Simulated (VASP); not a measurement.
Wanted: the native input for a VASP 6.6.1 run.

```
Task                   : single point
Functional             : LDA
Potentials or basis    : VASP PAW LDA potentials, release 64 (Mn_pv, Se)
Cutoff                 : 500 eV
k mesh                 : 6 × 6 × 6
Occupations            : gaussian, width 0.05 eV
Spin                   : collinear spin, ferromagnetic start
Starting moments       : [1.25, 0.0] μB
Fixed moment           : 1.25 μB
Hubbard terms          : Mn d U = 1.0 eV
Dipole correction      : no
Further INCAR settings : ALGO = Normal; EDIFF = 1e-06; NBANDS = 20
```

The structure of MnSe lies in POSCAR:

```
MnSe
1.0
    3.3674493900      0.0000000000      0.0000000000
    0.0000000000      3.3674493900      0.0000000000
    0.0000000000      0.0000000000      3.3674493900
Mn Se
1 1
Direct
    0.0000000000      0.0000000000      0.0000000000
    0.5000000000      0.5000000000      0.5000000000
```

One way to write it, as run:

INCAR

```
ALGO = Normal
EDIFF = 1E-6
ENCUT = 500
GGA = CA
GGA_COMPAT = False
ISIF = 2
ISMEAR = 0
ISPIN = 2
LASPH = True
LCHARG = False
LDAU = True
LDAUJ = 0 0
LDAUL = 2 -1
LDAUPRINT = 1
LDAUTYPE = 2
LDAUU = 1 0
LMAXMIX = 4
LORBIT = 11
LREAL = False
LWAVE = False
MAGMOM = 1.25 0
NBANDS = 20
NELM = 200
NUPDOWN = 1.25
PREC = Accurate
SIGMA = 0.05
```

KPOINTS

```
k-points
0
Gamma
  6 6 6
```

Potentials or basis: VASP PAW LDA potentials, release 64 (Mn_pv, Se).

Run with:

```console
$ cat potpaw_LDA.64/Mn_pv/POTCAR potpaw_LDA.64/Se/POTCAR > POTCAR
$ mpirun -np 1 vasp_std > vasp.out
```

It gave:

```yaml
Pressure: -23.7 GPa
Net_moment: 1.25 μB per cell
Site_moments: Mn +1.45; Se -0.22 μB
Valence_electrons_inside_the_program's_atomic_spheres: Mn 11.38; Se 3.70
```

Caveat: the cell stands under tension; the total moment is fixed, so each spin has its own Fermi level and the state may be an excited one; a cell with one magnetic atom can't hold antiferromagnetic order, which such compounds often take.

Wall time 34 s on 1 thread of Intel(R) Xeon(R) Processor (Emerald Rapids) (shared host), peak memory 0.16 GiB.
